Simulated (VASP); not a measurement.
# MnS (Fm-3m) in VASP: a series of runs

MnS is run at these levels: r2SCAN+D4, revPBE+D3(BJ), revPBE; tasks: single point, relaxation of cell and atoms.

Everything below comes from runs of VASP 6.6.1. Logs are shortened: lines on timing, memory, paths and dates and some standing lists are left out, and cuts for length are marked.

**1. The cell of the first run**

It takes space group Fm-3m (No. 225, cubic). The conventional cell has a = 5.278 Å, b = 5.278 Å, c = 5.278 Å, α = 90.00°, β = 90.00°, γ = 90.00°. Mn (site symmetry m-3m) has 6 S at 2.64 Å within 3.5 Å. S (site symmetry m-3m) has 6 Mn at 2.64 Å within 3.5 Å.

**2. Single point, r2SCAN+D4, collinear spin, ferromagnetic start**

Contents of POSCAR:

```
MnS
1.0
    0.0000000000      2.6387736672      2.6387736672
    2.6387736672      0.0000000000      2.6387736672
    2.6387736672      2.6387736672      0.0000000000
Mn S
1 1
Direct
    0.0000000000      0.0000000000      0.0000000000
    0.5000000000      0.5000000000      0.5000000000
```

Contents of INCAR.step1:

```
PREC = Accurate
ENCUT = 520
ISMEAR = -1
SIGMA = 0.05
LREAL = False
LASPH = True
NELM = 150
ISPIN = 2
MAGMOM = 4 0
LMAXMIX = 4
NBANDS = 20
GGA = PE
ALGO = Normal
EDIFF = 1E-4
LWAVE = True
LCHARG = False
```

Contents of INCAR.step2:

```
PREC = Accurate
ENCUT = 520
EDIFF = 1E-6
ISMEAR = -1
SIGMA = 0.05
LREAL = False
LASPH = True
NELM = 150
ALGO = Normal
ISIF = 2
LWAVE = False
LCHARG = True
ISPIN = 2
MAGMOM = 4 0
LORBIT = 11
LMAXMIX = 4
METAGGA = R2SCAN
LMIXTAU = True
IVDW = 13
VDW_S6 = 1.0
VDW_S8 = 0.6018749
VDW_A1 = 0.51559235
VDW_A2 = 5.77342911
LELF = True
LVHAR = True
NBANDS = 20
ISTART = 1
```

Contents of KPOINTS:

```
regular mesh
0
Gamma
  9 9 9
```

Potentials or basis: VASP PAW PBE potentials, release 64 (Mn_pv, S).

Command:

```bash
$ cat potpaw_PBE.64/Mn_pv/POTCAR potpaw_PBE.64/S/POTCAR > POTCAR
$ cp INCAR.step1 INCAR
$ mpirun -np 1 vasp_std > vasp.out
$ cp INCAR.step2 INCAR
$ mpirun -np 1 vasp_std > vasp.out
```

OUTCAR:

```text
PREC = Accurate
   ENCUT = 520
   EDIFF = 1E-6
   ISMEAR = -1
   LREAL = False
   LASPH = True
   NELM = 150
   ISIF = 2
   ISPIN = 2
   LORBIT = 11
   METAGGA = R2SCAN
   IVDW = 13
   ISTART = 1

 ion  position               nearest neighbor table
   1  0.000  0.000  0.000-   2 2.64   2 2.64   2 2.64   2 2.64   2 2.64   2 2.64
   2  0.500  0.500  0.500-   1 2.64   1 2.64   1 2.64   1 2.64   1 2.64   1 2.64

  LATTYP: Found a face centered cubic cell.
 ALAT       =     5.2775473344

  Lattice vectors:

 A1 = (   0.0000000000,   2.6387736672,   2.6387736672)
 A2 = (   2.6387736672,   0.0000000000,   2.6387736672)
 A3 = (   2.6387736672,   2.6387736672,   0.0000000000)

Analysis of symmetry for initial positions (statically):
=====================================================================
 Subroutine PRICEL returns:
 Original cell was already a primitive cell.

 Routine SETGRP: Setting up the symmetry group for a
 face centered cubic supercell.

 Subroutine GETGRP returns: Found 48 space group operations
 (whereof 48 operations were pure point group operations)
 out of a pool of 48 trial point group operations.

The static configuration has the point symmetry O_h .

Analysis of symmetry for dynamics (positions and initial velocities):
=====================================================================
 Subroutine PRICEL returns:
 Original cell was already a primitive cell.

 Routine SETGRP: Setting up the symmetry group for a
 face centered cubic supercell.

 Subroutine GETGRP returns: Found 48 space group operations
 (whereof 48 operations were pure point group operations)
 out of a pool of 48 trial point group operations.

The dynamic configuration has the point symmetry O_h .

Analysis of structural, dynamic, and magnetic symmetry:
=====================================================================
 Subroutine PRICEL returns:
 Original cell was already a primitive cell.

 Routine SETGRP: Setting up the symmetry group for a
 face centered cubic supercell.

 Subroutine GETGRP returns: Found 48 space group operations
 (whereof 48 operations were pure point group operations)
 out of a pool of 48 trial point group operations.

The overall configuration has the point symmetry O_h .

 Subroutine INISYM returns: Found 48 space group operations
 (whereof 48 operations are pure point group operations),
 and found     1 'primitive' translations

----------------------------------------------------------------------------------------

                                     Primitive cell

  volume of cell :      36.7482

  direct lattice vectors                    reciprocal lattice vectors
     0.000000000  2.638773667  2.638773667    -0.189481958  0.189481958  0.189481958
     2.638773667  0.000000000  2.638773667     0.189481958 -0.189481958  0.189481958
     2.638773667  2.638773667  0.000000000     0.189481958  0.189481958 -0.189481958

  length of vectors
     3.731789508  3.731789508  3.731789508     0.328192378  0.328192378  0.328192378

  position of ions in fractional coordinates (direct lattice)
     0.000000000  0.000000000  0.000000000
     0.500000000  0.500000000  0.500000000

  ion indices of the primitive-cell ions
   primitive index   ion index
                 1           1
                 2           2

----------------------------------------------------------------------------------------

 KPOINTS: regular mesh

Automatic generation of k-mesh.
 Grid dimensions read from file:
 generate k-points for:    9    9    9

 Generating k-lattice:

  Cartesian coordinates                     Fractional coordinates (reciprocal lattice)
    -0.021053551  0.021053551  0.021053551     0.111111111  0.000000000  0.000000000
     0.021053551 -0.021053551  0.021053551     0.000000000  0.111111111  0.000000000
     0.021053551  0.021053551 -0.021053551     0.000000000  0.000000000  0.111111111

  Length of vectors
     0.036465820  0.036465820  0.036465820

  Shift w.r.t. Gamma in fractional coordinates (k-lattice)
     0.000000000  0.000000000  0.000000000

 Subroutine IBZKPT returns following result:
 ===========================================

 Found     35 irreducible k-points:

 Following reciprocal coordinates:
            Coordinates               Weight
  0.000000  0.000000  0.000000      1.000000
  0.111111  0.000000  0.000000      8.000000
  0.222222  0.000000  0.000000      8.000000
  0.333333  0.000000  0.000000      8.000000
  0.444444  0.000000  0.000000      8.000000
  0.111111  0.111111  0.000000      6.000000
[... 16 lines left out ...]
 -0.333333  0.333333  0.000000     12.000000
  0.444444  0.444444  0.000000      6.000000
 [... further k-points ...]
   k-points           NKPTS =     35   k-points in BZ     NKDIM =     35   number of bands    NBANDS=     20
   number of dos      NEDOS =    301   number of ions     NIONS =      2
   total plane-waves  NPLWV =  21952
   dimension x,y,z NGX =    28 NGY =   28 NGZ =   28
   dimension x,y,z NGXF=    56 NGYF=   56 NGZF=   56
   ions per type =               1   1
   NGX,Y,Z   is equivalent  to a cutoff of  12.47, 12.47, 12.47 a.u.
   NGXF,Y,Z  is equivalent  to a cutoff of  24.95, 24.95, 24.95 a.u.
 SYSTEM =  unknown system
   PREC   = accura    normal or accurate (medium, high low for compatibility)
   ISTART =      1    job   : 0-new  1-cont  2-samecut
   ICHARG =      0    charge: 1-file 2-atom 10-const
   ISPIN  =      2    spin polarized calculation?
   LNONCOLLINEAR =      F non collinear calculations
   LSORBIT =      F    spin-orbit coupling
   LASPH  =      T    aspherical Exc in radial PAW
   ENCUT  =  520.0 eV  38.22 Ry    6.18 a.u.   6.94  6.94  6.94*2*pi/ulx,y,z
   NELM   =    150;   NELMIN=  2; NELMDL=  0     # of ELM steps
   EDIFF  = 0.1E-05   stopping-criterion for ELM
   LREAL  =      F    real-space projection
   EDIFFG = 0.1E-04   stopping-criterion for IOM
   NSW    =      0    number of steps for IOM
   IBRION =     -1    ionic relax: 0-MD 1-quasi-New 2-CG
   NFREE  =      0    steps in history (QN), initial steepest desc. (CG)
   ISIF   =      2    stress and relaxation
   ISYM   =      2    0-nonsym 1-usesym 2-fastsym
   POTIM  = 0.5000    time-step for ionic-motion
   TEBEG  =    0.0;   TEEND  =   0.0 temperature during run
   PSTRESS=    0.0 pullay stress
   NELECT =      19.0000    total number of electrons
   NUPDOWN=      -1.0000    fix difference up-down
   EMIN   =  10.00;   EMAX   =-10.00  energy-range for DOS
   EFERMI =   0.00;   METHOD = LEGACY
   ISMEAR =    -1;   SIGMA  =   0.05  broadening in eV -4-tet -1-fermi 0-gaus
   EFERMI_NEDOS =   21; number of points for ismear=-14 and -15
   IALGO  =     38    algorithm
   IMIX   =      4    mixing-type and parameters
     AMIX     =   0.40;   BMIX     =  1.00
     AMIX_MAG =   1.60;   BMIX_MAG =  1.00
  volume/ion in A,a.u.               =      18.37       123.99
  Fermi-wavevector in a.u.,A,eV,Ry     =   1.313955  2.483015 23.490163  1.726478
  Thomas-Fermi vector in A             =   2.444242
   LORBIT       =     11    0 simple, 1 ext, 2 COOP (PROOUT), +10 PAW based schemes
   METAGGA = R2SCAN    functional components
   LHFCALC =     F    Hartree Fock is set to
   AEXX    =    0.0000 exact exchange contribution
   IVDW    =    13    specifies the selected vdW correction
   LEPSILON=     F    determine dielectric tensor
   LRPA    =     F    only Hartree local field effects (RPA)
 spin polarized calculation
  energy-cutoff  :      520.00
  volume of cell :       36.75
 maximum number of plane-waves:      1002
   NGX = 13   NGY = 13   NGZ = 13

 number of electron      18.9999996 magnetization       4.9944779

 Free energy of the ion-electron system (eV)
  ---------------------------------------------------
  ext. energy  EPLUGINS =         0.00000000
  ---------------------------------------------------
  free energy    TOTEN  =       -24.86703991 eV

  energy without entropy =      -24.86615183  energy(sigma->0) =      -24.86659587

 E-fermi :   6.2119     XC(G=0): -11.0080

 val. band max:        6.0586556726   @ k =   0.4444   0.0000   0.0000
 cond. band min:       6.2465143011   @ k =   0.4444   0.4444   0.0000
 fundamental gap:      0.1878586286
 Fermi energy:         6.2118962594

 spin component 1

 k-point     1 :       0.0000    0.0000    0.0000
  band No.  band energies     occupation
      1     -47.0995      1.00000
      2     -47.0995      1.00000
      3     -47.0994      1.00000
      4      -8.7600      1.00000
      5       2.1663      1.00000
      6       2.1663      1.00000
[... 12 lines left out ...]
     19      18.1624      0.00000
     20      18.5253      0.00000
[... 507 lines left out ...]
 k-point    24 :       0.4444    0.4444    0.0000
  band No.  band energies     occupation
      1     -47.1049      1.00000
      2     -47.1018      1.00000
      3     -47.1018      1.00000
      4      -7.4244      1.00000
      5       0.2348      1.00000
      6       1.7744      1.00000
[... 12 lines left out ...]
     19      21.2413      0.00000
     20      21.2414      0.00000

 [... further k-points ...]

 spin component 2

 k-point     1 :       0.0000    0.0000    0.0000
  band No.  band energies     occupation
      1     -40.8066      1.00000
      2     -40.8066      1.00000
      3     -40.8066      1.00000
      4      -8.4227      1.00000
      5       4.5297      1.00000
      6       4.5297      1.00000
[... 12 lines left out ...]
     19      19.5463      0.00000
     20      20.8472      0.00000
[... 507 lines left out ...]
 k-point    24 :       0.4444    0.4444    0.0000
  band No.  band energies     occupation
      1     -40.8151      1.00000
      2     -40.8102      1.00000
      3     -40.8102      1.00000
      4      -7.0503      1.00000
      5       0.6991      1.00000
      6       3.0321      1.00000
[... 12 lines left out ...]
     19      21.9382      0.00000
     20      21.9383      0.00000

 [... further k-points ...]

------------------------ aborting loop because EDIFF is reached ----------------------------------------

  DFT-D4 for vdW energy calculation

  Edisp (eV):   -0.28063

  FORCE on cell =-STRESS in cart. coord.  units (eV):
  Direction    XX          YY          ZZ          XY          YZ          ZX
  --------------------------------------------------------------------------------------
  -------------------------------------------------------------------------------------
  Total      -0.83199    -0.83199    -0.83199    -0.00000     0.00000     0.00000
  in kB     -36.27358   -36.27358   -36.27358    -0.00000     0.00000     0.00000
  external pressure =      -36.27 kB  Pullay stress =        0.00 kB

 VOLUME and BASIS-vectors are now :
 -----------------------------------------------------------------------------
  energy-cutoff  :      520.00
  volume of cell :       36.75
      direct lattice vectors                 reciprocal lattice vectors
     0.000000000  2.638773667  2.638773667    -0.189481958  0.189481958  0.189481958
     2.638773667  0.000000000  2.638773667     0.189481958 -0.189481958  0.189481958
     2.638773667  2.638773667  0.000000000     0.189481958  0.189481958 -0.189481958

 POSITION                                       TOTAL-FORCE (eV/Angst)
 -----------------------------------------------------------------------------------
      0.00000      0.00000      0.00000         0.000000     -0.000000      0.000000
      2.63877      2.63877      2.63877        -0.000000      0.000000     -0.000000
 -----------------------------------------------------------------------------------
    total drift:                               -0.000000      0.000000      0.000000

  FREE ENERGIE OF THE ION-ELECTRON SYSTEM (eV)
  ---------------------------------------------------
  free  energy   TOTEN  =       -25.1476672899 eV

  energy  without entropy=      -25.1467792060  energy(sigma->0) =      -25.14722325

 total charge

# of ion       s       p       d       tot
------------------------------------------
    1        0.211   6.148   4.885  11.245
    2        1.310   2.464   0.000   3.774
--------------------------------------------------
tot          1.521   8.613   4.885  15.019

 magnetization (x)

# of ion       s       p       d       tot
------------------------------------------
    1        0.050   0.035   4.433   4.518
    2        0.028   0.102   0.000   0.130
--------------------------------------------------
tot          0.078   0.137   4.433   4.648
```

Run time: 2 min. Hardware: 1 thread of Intel Xeon Platinum 8488C (Sapphire Rapids), shared host; peak memory 0.2 GiB.

Results:

| Item | Value |
| --- | --- |
| Free energy | -25.1477 eV |
| Pressure | -3.6 GPa |
| Band gap on the k mesh | 0.19 eV (least direct gap 2.02 eV) |
| Net moment | 4.99 μB per cell |
| Site moments | Mn +4.52; S +0.13 μB |
| Valence electrons inside the program's atomic spheres | Mn 11.24; S 3.77 |
| Dispersion energy per atom | -0.140 eV |

Levels at points of the mesh, in eV from the valence-band top:
Spin up:
| k point | band 9 | band 10 | band 11 | band 12 | band 13 | band 14 | band 15 | band 16 |
| --- | --- | --- | --- | --- | --- | --- | --- | --- |
| (0.00, 0.00, 0.00) | -3.82 | -1.84 | -1.84 | -1.84 | 1.96 | 8.90 | 8.90 | 8.90 |
Spin down:
```
           k point  band 5  band 6  band 7  band 8  band 9  band 10
(0.00, 0.00, 0.00)   -1.53   -1.53   -1.53    1.35    1.35     1.35
```

Caveat: the cell stands under tension; the PAW data sets were made with another functional, which shifts forces and pressure a little; an odd mesh through Γ misses points on the zone boundary, where band edges can lie; a cell with one magnetic atom can't hold antiferromagnetic order, which such compounds often take.

**3. Single point, r2SCAN+D4, collinear spin, ferromagnetic start**

This run uses another cell than the first one, of 18.73 Å³/atom.

Contents of POSCAR:

```
MnS
1.0
    0.0000000000      2.6555815960      2.6555815960
    2.6555815960      0.0000000000      2.6555815960
    2.6555815960      2.6555815960      0.0000000000
Mn S
1 1
Direct
    0.0000000000      0.0000000000      0.0000000000
    0.5000000000      0.5000000000      0.5000000000
```

Contents of INCAR.step1:

```
PREC = Accurate
ENCUT = 520
ISMEAR = -1
SIGMA = 0.05
LREAL = F
LASPH = T
NELM = 150
ISPIN = 2
MAGMOM = 4 0
LMAXMIX = 4
NBANDS = 20
GGA = PE
ALGO = Normal
EDIFF = 1E-4
LWAVE = T
LCHARG = F
```

Contents of INCAR.step2:

```
PREC = Accurate
ENCUT = 520
EDIFF = 1E-7
ISMEAR = -1
SIGMA = 0.05
LREAL = F
LASPH = T
NELM = 150
ALGO = Normal
ISIF = 2
LWAVE = F
LCHARG = T
ISPIN = 2
MAGMOM = 4 0
LORBIT = 11
LMAXMIX = 4
METAGGA = R2SCAN
LMIXTAU = T
IVDW = 13
VDW_S6 = 1.0
VDW_S8 = 0.6018749
VDW_A1 = 0.51559235
VDW_A2 = 5.77342911
LELF = T
LVHAR = T
NBANDS = 20
ISTART = 1
```

Contents of KPOINTS:

```
Automatic mesh
0
Gamma
  9 9 9
```

Potentials or basis: VASP PAW PBE potentials, release 64 (Mn_pv, S).

Command:

```bash
$ cat potpaw_PBE.64/Mn_pv/POTCAR potpaw_PBE.64/S/POTCAR > POTCAR
$ cp INCAR.step1 INCAR
$ mpirun -np 1 vasp_std > vasp.out
$ cp INCAR.step2 INCAR
$ mpirun -np 1 vasp_std > vasp.out
```

Wall time 2.2 min (1 thread of Intel Xeon Platinum 8488C (Sapphire Rapids), shared host); peak memory 0.2 GiB.

Results (log left out):

```yaml
Free_energy: -25.1288 eV
Pressure: -5.0 GPa
Band_gap_on_the_k_mesh: 0.32 eV (least direct gap 2.09 eV)
Net_moment: 5.00 μB per cell
Site_moments: Mn +4.53; S +0.13 μB
Valence_electrons_inside_the_program's_atomic_spheres: Mn 11.23; S 3.77
Dispersion_energy_per_atom: -0.138 eV
```

Levels at points of the mesh, in eV from the valence-band top:
Spin up:
| k point | band 8 | band 9 | band 10 | band 11 | band 12 | band 13 | band 14 | band 15 | band 16 | band 17 |
| --- | --- | --- | --- | --- | --- | --- | --- | --- | --- | --- |
| (0.00, 0.00, 0.00) | -3.77 | -3.77 | -1.76 | -1.76 | -1.76 | 1.88 | 8.93 | 8.93 | 8.93 | 11.22 |
Spin down:
| k point | band 5 | band 6 | band 7 | band 8 | band 9 | band 10 |
| --- | --- | --- | --- | --- | --- | --- |
| (0.00, 0.00, 0.00) | -1.46 | -1.46 | -1.46 | 1.43 | 1.43 | 1.45 |

Caveat: the cell stands under tension; the PAW data sets were made with another functional, which shifts forces and pressure a little; an odd mesh through Γ misses points on the zone boundary, where band edges can lie; a cell with one magnetic atom can't hold antiferromagnetic order, which such compounds often take.

(Continued in part 2 of 2.)

The gap in the log of VASP goes by the Fermi energy; the results here count the filled bands.